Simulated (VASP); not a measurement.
Here is a VASP 6.6.1 calculation.

INCAR

```
SYSTEM = Sb
PREC = Accurate ; ENCUT = 500
EDIFF = 1E-6 ; ISMEAR = -1
SIGMA = 0.15 ; LREAL = .FALSE.
LASPH = .TRUE. ; NELM = 120
ALGO = Normal ; ISIF = 2
LWAVE = .FALSE. ; LCHARG = .TRUE.
GGA = CA ; LELF = .TRUE.
LVHAR = .TRUE. ; NBANDS = 8
GGA_COMPAT = .FALSE.
```

Contents of KPOINTS:

```
regular mesh
0
G
  10 10 10
  0 0 0
```

The input POSCAR:

```
Sb
1.0
    3.0398304410      0.0000000000      0.0000000000
    0.0000000000      3.0398304410      0.0000000000
    0.0000000000      0.0000000000      3.0398304410
Sb
1
Direct
    0.0000000000      0.0000000000      0.0000000000
```

Potentials or basis: VASP PAW LDA potentials, release 64 (Sb).

Launch:

```bash
$ cat potpaw_LDA.64/Sb/POTCAR > POTCAR
$ mpirun -np 1 vasp_std > vasp.out
```

(1) Predict the pressure.

(2) Predict the band gap on the k mesh.

## Answers

(1) 0.2 GPa.

(2) zero (an odd number of electrons rules out a gap without spin polarisation).

Caveat: spin-orbit coupling is left out, which moves the levels of the heavy elements; an odd number of electrons without spin polarisation forces a metal; a magnetic or distorted state may lie lower.

The LDA single point behind this took 3.4 s on one MPI rank of Intel Xeon 8481C. The host was shared with other jobs.
